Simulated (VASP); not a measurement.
# Be4S (Cc) in VASP: relaxation of cell and atoms with PBE

Aim: the relaxation of cell and atoms of Be4S with PBE.

All numbers are computed with VASP 6.6.1; they aren't measurements. Logs are shortened: lines on timing, memory, paths and dates and some standing lists are left out, and cuts for length are marked.

### 1 The cell of the first run

Symmetry: Cc, No. 9, monoclinic system. Conventional cell: a = 3.633 Å, b = 6.321 Å, c = 9.542 Å, α = 90.00°, β = 91.73°, γ = 90.00°. Be (site symmetry 1) has 3 S at 2.19 to 2.31 Å and 5 Be at 2.20 to 2.98 Å within 3.0 Å. Be (site symmetry 1) has 7 Be at 2.07 to 2.32 Å and 1 S at 2.33 Å within 2.7 Å. Within 2.8 Å of Be (site symmetry 1) lie 8 Be at 2.12 to 2.40 Å and 1 S at 2.41 Å. Within 2.7 Å of Be (site symmetry 1) lie 7 Be at 2.07 to 2.20 Å and 1 S at 2.21 Å. Within 3.9 Å of S (site symmetry 1) lie 19 Be at 2.19 to 3.89 Å and 6 S at 3.63 to 3.65 Å.

### 2 Relaxation of cell and atoms, PBE

INCAR reads:

```
PREC     = Accurate       # precision mode
ENCUT    = 600            # plane-wave cutoff, eV
EDIFF    = 1E-6           # SCF threshold, eV
ISMEAR   = 0              # smearing method
SIGMA    = 0.1            # smearing width, eV
LREAL    = False          # projectors in reciprocal space
LASPH    = True           # aspherical terms in the spheres
NELM     = 80             # most SCF steps
ALGO     = Normal         # electronic algorithm
ISIF     = 3              # what is computed and relaxed
LWAVE    = False          # write WAVECAR
LCHARG   = False          # write CHGCAR
GGA      = PE             # functional
IBRION   = 2              # ionic algorithm
NSW      = 100            # ionic steps
EDIFFG   = -0.01          # ionic threshold
```

KPOINTS reads:

```
regular mesh
0
Gamma
  12 12 4
```

POSCAR reads:

```
Be4S
1.0
    1.8164517463     -3.1607132845      0.0000000000
    1.8164517463      3.1607132845      0.0000000000
   -0.2888751596      0.0000000000      9.5376756366
Be S
8 2
Direct
    0.2363346318      0.9147485644      0.0501684092
    0.9147485644      0.2363346318      0.5501684092
    0.8560792831      0.7422534783      0.2556401484
    0.3968662709      0.1720752245      0.7081893190
    0.5138101537      0.0695023181      0.2645366163
    0.7422534783      0.8560792831      0.7556401484
    0.1720752245      0.3968662709      0.2081893190
    0.0695023181      0.5138101537      0.7645366163
    0.8836977552      0.2161635802      0.9714235483
    0.2161635802      0.8836977552      0.4714235483
```

Potentials or basis: VASP PAW PBE potentials, release 64 (Be, S).

Command:

```console
cat potpaw_PBE.64/Be/POTCAR potpaw_PBE.64/S/POTCAR > POTCAR
mpirun -np 1 vasp_std > vasp.out
```

OUTCAR:

```text
PREC = Accurate
   ENCUT = 600
   EDIFF = 1E-6
   ISMEAR = 0
   LREAL = False
   LASPH = True
   NELM = 80
   ISIF = 3
   GGA = PE
   IBRION = 2
   NSW = 100
   EDIFFG = -0.01

 ion  position               nearest neighbor table
   1  0.236  0.915  0.050-   9 2.19   9 2.20   5 2.20   9 2.31   3 2.32   7 2.35
   2  0.915  0.236  0.550-  10 2.19  10 2.20   8 2.20  10 2.31   6 2.32   4 2.35
   3  0.856  0.742  0.256-   5 2.07   5 2.12   5 2.12   7 2.12   7 2.14   7 2.19   1 2.32  10 2.33

   4  0.397  0.172  0.708-   6 2.12   6 2.14   8 2.16   8 2.17   8 2.18   6 2.19   2 2.35  10 2.41

   5  0.514  0.070  0.265-   3 2.07   3 2.12   3 2.12   7 2.16   7 2.17   7 2.18   1 2.20  10 2.21

   6  0.742  0.856  0.756-   8 2.07   8 2.12   8 2.12   4 2.12   4 2.14   4 2.19   2 2.32   9 2.33

   7  0.172  0.397  0.208-   3 2.12   3 2.14   5 2.16   5 2.17   5 2.18   3 2.19   1 2.35   9 2.41

   8  0.070  0.514  0.765-   6 2.07   6 2.12   6 2.12   4 2.16   4 2.17   4 2.18   2 2.20   9 2.21

   9  0.884  0.216  0.971-   1 2.19   1 2.20   8 2.21   1 2.31   6 2.33   7 2.41
  10  0.216  0.884  0.471-   2 2.19   2 2.20   5 2.21   2 2.31   3 2.33   4 2.41

  LATTYP: Found a base centered monoclinic cell.
 ALAT       =     3.6329034926
 B/A-ratio  =     1.7400480310
 C/A-ratio  =     2.6265628440
 COS(beta)  =    -0.0302739118

  Lattice vectors:

 A1 = (   1.8164517463,  -3.1607132845,   0.0000000000)
 A2 = (   1.8164517463,   3.1607132845,   0.0000000000)
 A3 = (  -0.2888751596,   0.0000000000,   9.5376756366)

Analysis of symmetry for initial positions (statically):
=====================================================================
 Subroutine PRICEL returns:
 Original cell was already a primitive cell.

 Routine SETGRP: Setting up the symmetry group for a
 base centered monoclinic supercell.

 Subroutine GETGRP returns: Found  2 space group operations
 (whereof  1 operations were pure point group operations)
 out of a pool of  4 trial point group operations.

The static configuration has the point symmetry C_1 .
 The point group associated with its full space group is C_1h.

Analysis of symmetry for dynamics (positions and initial velocities):
=====================================================================
 Subroutine PRICEL returns:
 Original cell was already a primitive cell.

 Routine SETGRP: Setting up the symmetry group for a
 base centered monoclinic supercell.

 Subroutine GETGRP returns: Found  2 space group operations
 (whereof  1 operations were pure point group operations)
 out of a pool of  4 trial point group operations.

The dynamic configuration has the point symmetry C_1 .
 The point group associated with its full space group is C_1h.

 Subroutine INISYM returns: Found  2 space group operations
 (whereof  1 operations are pure point group operations),
 and found     1 'primitive' translations

----------------------------------------------------------------------------------------

                                     Primitive cell

  volume of cell :     109.5170

  direct lattice vectors                    reciprocal lattice vectors
     1.816451746 -3.160713284  0.000000000     0.275261923 -0.158192141  0.008337077
     1.816451746  3.160713284  0.000000000     0.275261923  0.158192141  0.008337077
    -0.288875160  0.000000000  9.537675637     0.000000000  0.000000000  0.104847348

  length of vectors
     3.645491107  3.645491107  9.542049330     0.317589966  0.317589966  0.104847348

  position of ions in fractional coordinates (direct lattice)
     0.236334632  0.914748564  0.050168409
     0.914748564  0.236334632  0.550168409
     0.856079283  0.742253478  0.255640148
     0.396866271  0.172075224  0.708189319
     0.513810154  0.069502318  0.264536616
     0.742253478  0.856079283  0.755640148
     0.172075224  0.396866271  0.208189319
     0.069502318  0.513810154  0.764536616
     0.883697755  0.216163580  0.971423548
     0.216163580  0.883697755  0.471423548

  ion indices of the primitive-cell ions
   primitive index   ion index
                 1           1
                 2           2
                 3           3
                 4           4
                 5           5
                 6           6
                 7           7
                 8           8
                 9           9
                10          10

----------------------------------------------------------------------------------------

 KPOINTS: regular mesh

Automatic generation of k-mesh.
 Grid dimensions read from file:
 generate k-points for:   12   12    4

 Generating k-lattice:

  Cartesian coordinates                     Fractional coordinates (reciprocal lattice)
     0.022938494 -0.013182678  0.000694756     0.083333333  0.000000000  0.000000000
     0.022938494  0.013182678  0.000694756     0.000000000  0.083333333  0.000000000
     0.000000000  0.000000000  0.026211837     0.000000000  0.000000000  0.250000000

  Length of vectors
     0.026465830  0.026465830  0.026211837

  Shift w.r.t. Gamma in fractional coordinates (k-lattice)
     0.000000000  0.000000000  0.000000000

 Subroutine IBZKPT returns following result:
 ===========================================

 Found    164 irreducible k-points:

 Following reciprocal coordinates:
            Coordinates               Weight
  0.000000  0.000000  0.000000      1.000000
  0.083333 -0.000000  0.000000      4.000000
  0.166667 -0.000000  0.000000      4.000000
  0.250000 -0.000000  0.000000      4.000000
  0.333333 -0.000000  0.000000      4.000000
  0.416667 -0.000000 -0.000000      4.000000
[... 16 lines left out ...]
  0.500000  0.166667  0.000000      4.000000
 -0.416667  0.166667 -0.000000      4.000000
 [... further k-points ...]
   k-points           NKPTS =    164   k-points in BZ     NKDIM =    164   number of bands    NBANDS=     20
   number of dos      NEDOS =    301   number of ions     NIONS =     10
   total plane-waves  NPLWV =  72000
   dimension x,y,z NGX =    30 NGY =   30 NGZ =   80
   dimension x,y,z NGXF=    60 NGYF=   60 NGZF=  160
   ions per type =               8   2
   NGX,Y,Z   is equivalent  to a cutoff of  13.68, 13.68, 13.94 a.u.
   NGXF,Y,Z  is equivalent  to a cutoff of  27.36, 27.36, 27.88 a.u.
 SYSTEM =  unknown system
   PREC   = accura    normal or accurate (medium, high low for compatibility)
   ISTART =      0    job   : 0-new  1-cont  2-samecut
   ICHARG =      2    charge: 1-file 2-atom 10-const
   ISPIN  =      1    spin polarized calculation?
   LNONCOLLINEAR =      F non collinear calculations
   LSORBIT =      F    spin-orbit coupling
   LASPH  =      T    aspherical Exc in radial PAW
   ENCUT  =  600.0 eV  44.10 Ry    6.64 a.u.   7.28  7.28 19.06*2*pi/ulx,y,z
   NELM   =     80;   NELMIN=  2; NELMDL= -5     # of ELM steps
   EDIFF  = 0.1E-05   stopping-criterion for ELM
   LREAL  =      F    real-space projection
   EDIFFG = -.1E-01   stopping-criterion for IOM
   NSW    =    100    number of steps for IOM
   IBRION =      2    ionic relax: 0-MD 1-quasi-New 2-CG
   NFREE  =      1    steps in history (QN), initial steepest desc. (CG)
   ISIF   =      3    stress and relaxation
   ISYM   =      2    0-nonsym 1-usesym 2-fastsym
   POTIM  = 0.5000    time-step for ionic-motion
   TEBEG  =    0.0;   TEEND  =   0.0 temperature during run
   PSTRESS=    0.0 pullay stress
   NELECT =      28.0000    total number of electrons
   NUPDOWN=      -1.0000    fix difference up-down
   EMIN   =  10.00;   EMAX   =-10.00  energy-range for DOS
   EFERMI =   0.00;   METHOD = LEGACY
   ISMEAR =     0;   SIGMA  =   0.10  broadening in eV -4-tet -1-fermi 0-gaus
   EFERMI_NEDOS =   21; number of points for ismear=-14 and -15
   IALGO  =     38    algorithm
   IMIX   =      4    mixing-type and parameters
     AMIX     =   0.40;   BMIX     =  1.00
     AMIX_MAG =   1.60;   BMIX_MAG =  1.00
  volume/ion in A,a.u.               =      10.95        73.91
  Fermi-wavevector in a.u.,A,eV,Ry     =   1.039043  1.963507 14.689001  1.079611
  Thomas-Fermi vector in A             =   2.173555
   LORBIT       =      0    0 simple, 1 ext, 2 COOP (PROOUT), +10 PAW based schemes
   GGA     = PE    functional components
   LHFCALC =     F    Hartree Fock is set to
   AEXX    =    0.0000 exact exchange contribution
   IVDW    =     0    specifies the selected vdW correction
   LEPSILON=     F    determine dielectric tensor
   LRPA    =     F    only Hartree local field effects (RPA)
 conjugate gradient relaxation of ions
 non-spin polarized calculation
 Gauss-broadening in eV      SIGMA  =   0.10
  energy-cutoff  :      600.00
  volume of cell :      109.52
 maximum number of plane-waves:      3685
 NGX is ok and might be reduce to    30

--------------------------------------- Ionic step        1  -------------------------------------------

 number of electron      28.0000001 magnetization

 Free energy of the ion-electron system (eV)
  ---------------------------------------------------
  ext. energy  EPLUGINS =         0.00000000
  ---------------------------------------------------
  free energy    TOTEN  =       -38.27461293 eV

  energy without entropy =      -38.26870287  energy(sigma->0) =      -38.27165790

------------------------ aborting loop because EDIFF is reached ----------------------------------------

  FORCE on cell =-STRESS in cart. coord.  units (eV):
  Direction    XX          YY          ZZ          XY          YZ          ZX
  --------------------------------------------------------------------------------------
  -------------------------------------------------------------------------------------
  Total       -0.0981861     -0.1754500      0.7929108      0.0000000      0.0000000      0.0379545
  in kB       -1.4364121     -2.5667438     11.5998769      0.0000000      0.0000000      0.5552556
  external PRESSURE =       2.5322404 kB  Pullay stress =       0.0000000 kB
[... 113 lines left out ...]
  FREE ENERGIE OF THE ION-ELECTRON SYSTEM (eV)
  ---------------------------------------------------
  free  energy   TOTEN  =       -38.2782512024 eV

  energy  without entropy=      -38.2728988452  energy(sigma->0) =      -38.27557502

[... ionic steps 4 to 7 ...]

--------------------------------------- Ionic step        8  -------------------------------------------

 number of electron      28.0000001 magnetization

------------------------ aborting loop because EDIFF is reached ----------------------------------------
[... 83 lines left out ...]
--------------------------------------- Ionic step       10  -------------------------------------------

 number of electron      28.0000001 magnetization

 Free energy of the ion-electron system (eV)
  ---------------------------------------------------
  ext. energy  EPLUGINS =         0.00000000
  ---------------------------------------------------
  free energy    TOTEN  =       -38.27951461 eV

  energy without entropy =      -38.27426092  energy(sigma->0) =      -38.27688777

 E-fermi :   6.3537     XC(G=0): -10.0223

 val. band max:        6.3501241290   @ k =   0.4167  -0.0000   0.2500
 cond. band min:       6.3560678939   @ k =  -0.2500   0.0000   0.2500
 fundamental gap:      0.0059437649
 Fermi energy:         6.3536682228

 k-point     1 :       0.0000    0.0000    0.0000
  band No.  band energies     occupation
      1      -9.2557      2.00000
      2      -9.1435      2.00000
      3      -3.3516      2.00000
      4      -1.2978      2.00000
      5      -0.7839      2.00000
      6       2.4393      2.00000
[... 541 lines left out ...]
     19       9.5636      0.00000
     20       9.9924      0.00000

 [... further k-points ...]
[... 5 lines left out ...]
  --------------------------------------------------------------------------------------
  -------------------------------------------------------------------------------------
  Total       -0.0016593      0.0080348     -0.0023301      0.0000000      0.0000000     -0.0046795
  in kB       -0.0241385      0.1168891     -0.0338974      0.0000000      0.0000000     -0.0680770
  external PRESSURE =       0.0196177 kB  Pullay stress =       0.0000000 kB
[... 25 lines left out ...]
  FREE ENERGIE OF THE ION-ELECTRON SYSTEM (eV)
  ---------------------------------------------------
  free  energy   TOTEN  =       -38.2795146107 eV

  energy  without entropy=      -38.2742609236  energy(sigma->0) =      -38.27688777

 reached required accuracy - stopping structural energy minimisation
```

It took 29 min on 1 thread of Intel Xeon Platinum 8488C (Sapphire Rapids), shared host; peak memory 0.51 GiB.

Results:

- Free energy: -38.2795 eV
- Relaxed volume: 11.01 Å³/atom
- Relaxed cell: a = 3.638 Å, b = 3.638 Å, c = 9.630 Å, α = 90.77°, β = 90.77°, γ = 120.16°
- Space group after relaxing (to 0.1 Å): Cc (No. 9)
- Energy gained by relaxing: 0.5 meV/atom
- Ionic steps: 10
- Pressure after relaxing: 0.0 GPa
- Largest force after relaxing: 0.009 eV/Å
- Band gap on the k mesh: zero (bands 14 and 15 overlap by 1.17 eV)

Forces in eV/Å, atoms in the order of the input:
```
Be   0.003  0.002  0.008
Be   0.003 -0.002  0.008
Be   0.006 -0.002  0.000
Be  -0.002  0.004 -0.007
Be  -0.007 -0.003  0.000
Be   0.006  0.002  0.000
Be  -0.002 -0.004 -0.007
Be  -0.007  0.003  0.000
S    0.001 -0.008 -0.001
S    0.001  0.008 -0.001
```

Step by step:
| step | energy change (eV) | largest force (eV/Å) | pressure (GPa) | volume (Å³) |
| --- | --- | --- | --- | --- |
| 1 | 0.0000 | 0.0420 | 0.25 | 109.52 |
| 2 | -0.0028 | 0.0366 | 0.10 | 109.79 |
| 3 | -0.0036 | 0.0397 | -0.06 | 110.06 |
| 4 | -0.0040 | 0.0295 | 0.00 | 110.03 |
| 5 | -0.0043 | 0.0215 | 0.09 | 109.96 |
| 6 | -0.0045 | 0.0189 | -0.02 | 110.11 |
| 7 | -0.0045 | 0.0207 | -0.06 | 110.16 |
| 8 | -0.0047 | 0.0145 | -0.04 | 110.14 |
| 9 | -0.0048 | 0.0144 | 0.01 | 110.11 |
| 10 | -0.0049 | 0.0086 | 0.00 | 110.13 |

Final structure:
```
CELL_PARAMETERS angstrom
1.81431 -3.15288 0.00264
1.81431 3.15288 0.00264
-0.27461 0.00000 9.62602
ATOMIC_POSITIONS crystal
Be 0.23887 0.91553 0.05027
Be 0.91553 0.23887 0.55027
Be 0.85402 0.73849 0.25437
Be 0.39531 0.17198 0.70831
Be 0.51223 0.06660 0.26462
Be 0.73849 0.85402 0.75437
Be 0.17198 0.39531 0.20831
Be 0.06660 0.51223 0.76462
S 0.88773 0.22077 0.97238
S 0.22077 0.88773 0.47238
```

Levels at points of the mesh, in eV from the Fermi level:
```
           k point  band 11  band 12  band 13  band 14  band 15  band 16  band 17  band 18
(0.00, 0.00, 0.00)    -1.51    -0.29     0.45     0.73     0.96     1.32     1.47     1.61
(0.50, 0.00, 0.00)    -3.95    -3.36    -2.28    -1.75     0.70     0.77     1.29     2.51
(0.50, 0.50, 0.00)    -3.92    -3.70    -2.42    -2.03     0.95     1.14     2.09     2.22
(0.00, 0.00, 0.50)    -0.56    -0.56     0.73     0.73     1.23     1.23     1.59     1.59
(0.50, 0.00, 0.50)    -3.15    -2.87    -2.12    -1.77    -0.21     0.43     1.62     2.18
(0.50, 0.50, 0.50)    -3.13    -3.13    -2.17    -2.17     0.44     0.44     2.42     2.42
```
